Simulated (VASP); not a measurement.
Here is a VASP 6.6.1 calculation.

The input POSCAR:

```
WSe2
1.0
    3.3179375931      0.0000000000      0.0000000000
   -1.6589687966      2.8734182438      0.0000000000
    0.0000000000      0.0000000000     16.6581424200
W Se
1 2
Direct
   -0.0089697437     -0.0179394873      0.0000000000
    0.3437738601      0.6875477201      0.0997865200
    0.3437738601      0.6875477201      0.9002134800
```

INCAR.step1

```
ALGO = Normal
EDIFF = 1E-4
ENCUT = 520
GGA = PE
ISMEAR = 0
LASPH = T
LCHARG = F
LREAL = F
LWAVE = T
NBANDS = 20
NELM = 60
PREC = Accurate
SIGMA = 0.05
```

Contents of INCAR.step2:

```
ALGO = Normal
EDIFF = 1E-7
ENCUT = 520
ISIF = 2
ISMEAR = 0
ISTART = 1
LASPH = T
LCHARG = T
LELF = T
LMIXTAU = T
LREAL = F
LVHAR = T
LWAVE = F
METAGGA = R2SCAN
NBANDS = 20
NELM = 60
PREC = Accurate
SIGMA = 0.05
```

File KPOINTS:

```
k-points
0
Gamma
  12 12 2
```

Potentials or basis: VASP PAW PBE potentials, release 64 (W_sv, Se).

The run is started by

```console
$ cat potpaw_PBE.64/W_sv/POTCAR potpaw_PBE.64/Se/POTCAR > POTCAR
$ cp INCAR.step1 INCAR
$ mpirun -np 1 vasp_std > vasp.out
$ cp INCAR.step2 INCAR
$ mpirun -np 1 vasp_std > vasp.out
```

What does it give for the largest force?

2.038 eV/Å.

What does it give for the band gap on the k mesh?

1.62 eV.

Forces on the atoms (eV/Å):
```
W    0.000  2.038  0.000
Se   0.000 -1.019  0.129
Se   0.000 -1.019 -0.129
```

Caveat: the cell differs from its parent crystal (atoms displaced along a vibrational mode); there is no dipole correction, which matters where the two faces differ; the PAW data sets were made with another functional, which shifts forces and pressure a little; spin-orbit coupling is left out, which moves the levels of the heavy elements.

Run time: the r2SCAN single point behind this (3 atoms in its input) took 52 min of wall time on one MPI rank of AMD EPYC 7R13. The host was shared, so the time is rough.
